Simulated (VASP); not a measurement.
Input of a VASP 6.6.1 run:

The input INCAR:

```
SYSTEM = MgO
PREC     = Accurate       ! precision mode
ENCUT    = 520            ! plane-wave cutoff, eV
EDIFF    = 1E-6           ! SCF threshold, eV
ISMEAR   = 0              ! smearing method
SIGMA    = 0.02           ! smearing width, eV
LREAL    = .FALSE.        ! projectors in reciprocal space
LASPH    = .TRUE.         ! aspherical terms in the spheres
NELM     = 120            ! most SCF steps
ALGO     = Normal         ! electronic algorithm
ISIF     = 2              ! what is computed and relaxed
LWAVE    = .FALSE.        ! write WAVECAR
LCHARG   = .TRUE.         ! write CHGCAR
LDIPOL   = .TRUE.       
IDIPOL   = 3            
DIPOL    = 0.5 0.5 0.500
GGA      = CA             ! functional
LELF     = .TRUE.         ! ELF
LVHAR    = .TRUE.       
LVACPOTAV= .TRUE.       
NBANDS   = 11             ! bands
GGA_COMPAT= .FALSE.      
NELMDL   = -8
```

The input KPOINTS:

```
regular mesh
0
G
  9 9 1
  0 0 0
```

POSCAR

```
MgO
1.0
    3.2500000000      0.0000000000      0.0000000000
   -1.6250000000      2.8145825623      0.0000000000
    0.0000000000      0.0000000000     28.0000000000
Mg O
1 1
Direct
    0.3333333333      0.6666666667      0.5178571429
    0.6666666667      0.3333333333      0.4821428571
```

Potentials or basis: VASP PAW LDA potentials, release 64 (Mg, O).

Launch:

```bash
$ cat potpaw_LDA.64/Mg/POTCAR potpaw_LDA.64/O/POTCAR > POTCAR
$ mpirun -np 1 vasp_std > vasp.out
```

**Question.** Estimate the band gap on the k mesh.

**Answer.** 0.04 eV, direct.

**Question.** Estimate the largest force.

**Answer.** 4.852 eV/Å.

Forces on the atoms (eV/Å):
```
Mg   0.000  0.000 -4.852
O    0.000  0.000  4.852
```

Run time: the LDA single point behind this (2 atoms in its input) took 41 s on one MPI rank of Intel Xeon Platinum 8559C (Emerald Rapids). The host was shared with other jobs, which can slow a run.
